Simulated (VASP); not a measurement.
# MgCdO (P1) in VASP: single point with PBE

Aim: the single point of MgCdO with PBE.

Everything below comes from runs of VASP 6.6.1. Logs are shortened: lines on timing, memory, paths and dates and some standing lists are left out, and cuts for length are marked.

## Step 1: The cell of the first run

The typed cell holds 6 atoms: a = 2.885 Å, b = 4.978 Å, c = 6.418 Å, α = 88.86°, β = 77.09°, γ = 88.84°.

## Step 2: Single point, PBE

File INCAR:

```
PREC = Accurate
ENCUT = 520
EDIFF = 1E-6
ISMEAR = 0
SIGMA = 0.1
LREAL = F
LASPH = T
NELM = 60
ALGO = Normal
ISIF = 2
LWAVE = F
LCHARG = F
GGA = PE
NBANDS = 29
```

File KPOINTS:

```
Automatic mesh
0
Gamma
  6 4 4
```

File POSCAR:

```
MgCdO
1.0
    2.8854681602      0.0000000000      0.0000000000
    0.1008834590      4.9771957980      0.0000000000
    1.4338184333      0.0985033530      6.2548805689
Mg Cd O
2 2 2
Direct
    0.1411655529      0.9067509790      0.3435880276
    0.0387009676      0.4074524249      0.4982974929
    0.7822933121      0.4013779754      0.0003254138
    0.3736648022      0.9043337239      0.8362314784
    0.6286135577      0.1915825982      0.3466481574
    0.5355618077      0.6885022985      0.4749094298
```

Potentials or basis: VASP PAW PBE potentials, release 64 (Mg, Cd, O).

Run with:

```console
cat potpaw_PBE.64/Mg/POTCAR potpaw_PBE.64/Cd/POTCAR potpaw_PBE.64/O/POTCAR > POTCAR
mpirun -np 1 vasp_std > vasp.out
```

OUTCAR:

```text
PREC = Accurate
   ENCUT = 520
   EDIFF = 1E-6
   ISMEAR = 0
   LREAL = F
   LASPH = T
   NELM = 60
   ISIF = 2
   GGA = PE

 ion  position               nearest neighbor table
   1  0.141  0.907  0.344-   6 1.88   5 2.02   5 2.03   6 2.08   2 2.66   2 2.69   4 3.17   4 3.38
                             4 3.43   3 3.53   3 3.56   3 3.58   3 3.69
   2  0.039  0.407  0.498-   6 2.00   6 2.02   5 2.03   5 2.06   1 2.66   1 2.69   3 3.14   3 3.43
                             3 3.44   4 3.54   4 3.56   4 3.57   4 3.61
   3  0.782  0.401  0.000-   5 2.39   4 3.02   4 3.05   4 3.07   4 3.09   2 3.14   2 3.43   2 3.44
                             1 3.53   1 3.56   1 3.58   1 3.69
   4  0.374  0.904  0.836-   6 2.52   3 3.02   3 3.05   3 3.07   3 3.09   1 3.17   1 3.38   1 3.43
                             2 3.54   2 3.56   2 3.57   2 3.61
   5  0.629  0.192  0.347-   1 2.02   1 2.03   2 2.03   2 2.06   3 2.39
   6  0.536  0.689  0.475-   1 1.88   2 2.00   2 2.02   1 2.08   4 2.52

  LATTYP: Found a triclinic cell.
 ALAT       =    10.8746771215
 B/A-ratio  =     1.2448967661
 C/A-ratio  =     0.2653382834
 COS(alpha) =     0.0061348119
 COS(beta)  =     0.6718027700
 COS(gamma) =     0.7140108912

  Lattice vectors:

 A1 = (   7.3056382127,   5.0756991510,   6.2548805689)
 A2 = (   0.0830521654,   5.1742025040,  12.5097611378)
 A3 = (   2.8854681602,   0.0000000000,   0.0000000000)

Analysis of symmetry for initial positions (statically):
=====================================================================
 Subroutine PRICEL returns:
 Original cell was already a primitive cell.

 Routine SETGRP: Setting up the symmetry group for a
 triclinic supercell.

 Subroutine GETGRP returns: Found  1 space group operations
 (whereof  1 operations were pure point group operations)
 out of a pool of  2 trial point group operations.

The static configuration has the point symmetry C_1 .

Analysis of symmetry for dynamics (positions and initial velocities):
=====================================================================
 Subroutine PRICEL returns:
 Original cell was already a primitive cell.

 Routine SETGRP: Setting up the symmetry group for a
 triclinic supercell.

 Subroutine GETGRP returns: Found  1 space group operations
 (whereof  1 operations were pure point group operations)
 out of a pool of  2 trial point group operations.

The dynamic configuration has the point symmetry C_1 .

 Subroutine INISYM returns: Found  1 space group operations
 (whereof  1 operations are pure point group operations),
 and found     1 'primitive' translations

----------------------------------------------------------------------------------------

[... 101 lines left out ...]
   LREAL  =      F    real-space projection
   EDIFFG = 0.1E-04   stopping-criterion for IOM
   NSW    =      0    number of steps for IOM
   IBRION =     -1    ionic relax: 0-MD 1-quasi-New 2-CG
   NFREE  =      0    steps in history (QN), initial steepest desc. (CG)
   ISIF   =      2    stress and relaxation
   ISYM   =      2    0-nonsym 1-usesym 2-fastsym
   POTIM  = 0.5000    time-step for ionic-motion
   TEBEG  =    0.0;   TEEND  =   0.0 temperature during run
   PSTRESS=    0.0 pullay stress
   NELECT =      40.0000    total number of electrons
   NUPDOWN=      -1.0000    fix difference up-down
   EMIN   =  10.00;   EMAX   =-10.00  energy-range for DOS
   EFERMI =   0.00;   METHOD = LEGACY
   ISMEAR =     0;   SIGMA  =   0.10  broadening in eV -4-tet -1-fermi 0-gaus
   EFERMI_NEDOS =   21; number of points for ismear=-14 and -15
   IALGO  =     38    algorithm
   IMIX   =      4    mixing-type and parameters
     AMIX     =   0.40;   BMIX     =  1.00
     AMIX_MAG =   1.60;   BMIX_MAG =  1.00
  volume/ion in A,a.u.               =      14.97       101.03
  Fermi-wavevector in a.u.,A,eV,Ry     =   1.250129  2.362401 21.263490  1.562822
  Thomas-Fermi vector in A             =   2.384138
   LORBIT       =      0    0 simple, 1 ext, 2 COOP (PROOUT), +10 PAW based schemes
   GGA     = PE    functional components
   LHFCALC =     F    Hartree Fock is set to
   AEXX    =    0.0000 exact exchange contribution
   IVDW    =     0    specifies the selected vdW correction
   LEPSILON=     F    determine dielectric tensor
   LRPA    =     F    only Hartree local field effects (RPA)
 non-spin polarized calculation
 Gauss-broadening in eV      SIGMA  =   0.10
  energy-cutoff  :      520.00
  volume of cell :       89.83
 maximum number of plane-waves:      2462
 NGX is ok and might be reduce to    24
   NGX = 11   NGY = 19   NGZ = 23

 number of electron      40.0000002 magnetization

 Free energy of the ion-electron system (eV)
  ---------------------------------------------------
  ext. energy  EPLUGINS =         0.00000000
  ---------------------------------------------------
  free energy    TOTEN  =       -22.68205642 eV

  energy without entropy =      -22.67889318  energy(sigma->0) =      -22.68047480

 E-fermi :   3.6512     XC(G=0): -10.4573

 val. band max:        3.6243484183   @ k =   0.0000  -0.2500   0.2500
 cond. band min:       3.6920677278   @ k =   0.0000   0.2500   0.2500
 fundamental gap:      0.0677193096
 Fermi energy:         3.6512396008

 k-point     1 :       0.0000    0.0000    0.0000
  band No.  band energies     occupation
      1     -15.6231      2.00000
      2     -14.5835      2.00000
      3      -6.2152      2.00000
      4      -5.8825      2.00000
      5      -5.4363      2.00000
      6      -5.3881      2.00000
[... 757 lines left out ...]
     28      11.4246      0.00000
     29      12.1709      0.00000

 [... further k-points ...]
[... 5 lines left out ...]
  --------------------------------------------------------------------------------------
  -------------------------------------------------------------------------------------
  Total        1.6516748      6.6963812      0.9482324     -0.8255739     -0.4887450      0.5978620
  in kB       29.4588020    119.4347526     16.9124038    -14.7247014     -8.7171172     10.6632974
  external PRESSURE =      55.2686528 kB  Pullay stress =       0.0000000 kB

 VOLUME and BASIS-vectors are now :
 -----------------------------------------------------------------------------
  energy-cutoff  :      520.00
  volume of cell :       89.83
      direct lattice vectors                 reciprocal lattice vectors
     2.885468160  0.000000000  0.000000000     0.346564212 -0.007024557 -0.079332964
     0.100883459  4.977195798  0.000000000     0.000000000  0.200916347 -0.003164079
     1.433818433  0.098503353  6.254880569     0.000000000  0.000000000  0.159875155

 POSITION                                       TOTAL-FORCE (eV/Angst)
 -----------------------------------------------------------------------------------
      0.99145      4.54692      2.14910        -0.874558      0.809791     -0.476389
      0.86724      2.07705      3.11679        -0.044253      0.052504     -0.105185
      2.29824      1.99777      0.00204         0.029783      0.041878     -0.041128
      2.36843      4.58342      5.23053        -0.043373     -0.059018     -0.068048
      2.33020      0.98769      2.16824        -0.002065     -0.211082     -0.038370
      2.29574      3.47359      2.97050         0.934465     -0.634073      0.729121
 -----------------------------------------------------------------------------------
    total drift:                                0.000556     -0.000504     -0.000115

  FREE ENERGIE OF THE ION-ELECTRON SYSTEM (eV)
  ---------------------------------------------------
  free  energy   TOTEN  =       -22.6820564163 eV

  energy  without entropy=      -22.6788931821  energy(sigma->0) =      -22.68047480
```

OSZICAR:

```text
N       E                     dE             d eps       ncg     rms          rms(c)
DAV:   1     0.287212126187E+03    0.28721E+03   -0.20328E+04  3016   0.131E+03
DAV:   2    -0.102238236143E+02   -0.29744E+03   -0.28480E+03  3274   0.336E+02
DAV:   3    -0.287501770938E+02   -0.18526E+02   -0.18407E+02  3548   0.876E+01
DAV:   4    -0.288833787044E+02   -0.13320E+00   -0.13316E+00  3336   0.770E+00
DAV:   5    -0.288839423109E+02   -0.56361E-03   -0.56360E-03  3503   0.497E-01    0.131E+01
DAV:   6    -0.227249239722E+02    0.61590E+01   -0.18583E+01  4028   0.454E+01    0.580E+00
DAV:   7    -0.228152864300E+02   -0.90362E-01   -0.28456E+00  3366   0.107E+01    0.418E+00
DAV:   8    -0.227641226160E+02    0.51164E-01   -0.11511E+00  3336   0.578E+00    0.207E+00
DAV:   9    -0.226808128551E+02    0.83310E-01   -0.41015E-01  3517   0.352E+00    0.252E-01
DAV:  10    -0.226819945987E+02   -0.11817E-02   -0.24570E-02  3231   0.941E-01    0.135E-01
DAV:  11    -0.226820131055E+02   -0.18507E-04   -0.10240E-03  3449   0.193E-01    0.496E-02
DAV:  12    -0.226820552536E+02   -0.42148E-04   -0.23772E-04  3403   0.728E-02    0.249E-02
DAV:  13    -0.226820563507E+02   -0.10971E-05   -0.13613E-05  3411   0.219E-02    0.112E-02
DAV:  14    -0.226820564163E+02   -0.65621E-07   -0.15782E-06  2649   0.772E-03
   1 F= -.22682056E+02 E0= -.22680475E+02  d E =-.316323E-02
```

It took 52 s on 1 thread of Intel Xeon 6975P-C (Granite Rapids), shared host; peak memory 0.28 GiB.

Results:

```
Free energy            : -22.6821 eV
Pressure               : 5.5 GPa
Largest force          : 1.344 eV/Å
Band gap on the k mesh : zero (band 20 reaches 4.46 eV, above the bottom of band 21 at 2.79 eV)
```

Forces in eV/Å, atoms in the order of the input:
```
Mg  -0.875  0.810 -0.476
Mg  -0.044  0.053 -0.105
Cd   0.030  0.042 -0.041
Cd  -0.043 -0.059 -0.068
O   -0.002 -0.211 -0.038
O    0.934 -0.634  0.729
```

Levels at points of the mesh, in eV from the Fermi level:
```csv
k point,band 17,band 18,band 19,band 20,band 21,band 22,band 23,band 24
"(0.00, 0.00, 0.00)",-3.33,-2.99,-2.56,-0.87,0.68,1.46,2.25,3.82
"(0.50, 0.00, 0.00)",-3.53,-2.29,-1.89,-1.32,2.60,3.76,4.05,4.31
"(0.00, 0.50, 0.00)",-3.41,-3.37,-3.20,-3.07,1.46,1.75,4.42,4.47
"(0.50, 0.50, 0.00)",-3.31,-3.22,-0.70,-0.54,0.51,0.79,3.91,4.20
"(0.00, 0.00, 0.50)",-3.34,-2.99,-2.77,-2.01,0.45,0.74,3.64,4.43
"(0.50, 0.00, 0.50)",-3.56,-2.30,-1.83,-1.37,2.56,3.81,3.99,4.28
"(0.00, 0.50, 0.50)",-3.25,-3.07,-3.04,-2.97,0.10,0.40,5.90,5.96
"(0.50, 0.50, 0.50)",-3.31,-3.23,-0.66,-0.57,0.52,0.79,3.86,4.09
```

Caveat: the k points lie up to 0.37 Å⁻¹ apart; forces of over 1 eV/Å act on the atoms, so gaps and moduli don't describe the material at rest.
